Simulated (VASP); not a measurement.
Write the native input for VASP 6.6.1 that does the following.

```yaml
Task: single point
Functional: PBE
Potentials_or_basis: VASP PAW PBE potentials, release 64 (Ti_sv, Sn_d, O)
Cutoff: 600 eV
k_mesh: 10 × 10 × 6
Occupations: gaussian, width 0.01 eV
Spin: no spin polarisation
Dipole_correction: no
Further_INCAR_settings: ALGO = Normal; EDIFF = 1e-06; NBANDS = 48
```

The structure of TiSn2O6 lies in POSCAR:

```
TiSn2O6
1.0
    7.4744717682     -1.5781870183     -0.0085838865
    7.4744717682      1.5781870183     -0.0085838865
   -0.2696667723      0.0000000000      4.8246520347
Ti Sn O
1 2 6
Direct
    0.9385988060      0.0614011940      0.5000000000
    0.3510021175      0.3373255815      0.9771050666
    0.6626744185      0.6489978825      0.0228949334
    0.4495231892      0.4308161997      0.6773196506
    0.7813156796      0.7662208731      0.7863293438
    0.0996558806      0.0858547921      0.8053678886
    0.9141452079      0.9003441194      0.1946321114
    0.2337791269      0.2186843204      0.2136706562
    0.5691838003      0.5504768108      0.3226803494
```

These files were run (other wordings do the same):

INCAR

```
SYSTEM = TiSn2O6
  PREC = Accurate
  ENCUT = 600
  EDIFF = 1E-6
  ISMEAR = 0
  SIGMA = 0.01
  LREAL = .FALSE.
  LASPH = .TRUE.
  NELM = 120
  ALGO = Normal
  ISIF = 2
  LWAVE = .FALSE.
  LCHARG = .FALSE.
  GGA = PE
  NBANDS = 48
  GGA_COMPAT = .FALSE.
  KPAR = 4
```

KPOINTS

```
regular mesh
0
G
  10 10 6
  0 0 0
```

Potentials or basis: VASP PAW PBE potentials, release 64 (Ti_sv, Sn_d, O).

Command:

```console
$ cat potpaw_PBE.64/Ti_sv/POTCAR potpaw_PBE.64/Sn_d/POTCAR potpaw_PBE.64/O/POTCAR > POTCAR
$ mpirun -np 4 vasp_std > vasp.out
```

Results of the run:

The pressure is 0.4 GPa, the largest force is 0.077 eV/Å and the band gap on the k mesh is 2.15 eV (least direct gap 2.28 eV).

Caveat: spin-orbit coupling is left out, which moves the levels of the heavy elements.

Wall time 10 min on 4 MPI ranks on Intel(R) Xeon(R) Platinum 8375C CPU @ 2.90GHz (Ice Lake), with other jobs on the host, peak memory 1.1 GiB a rank.
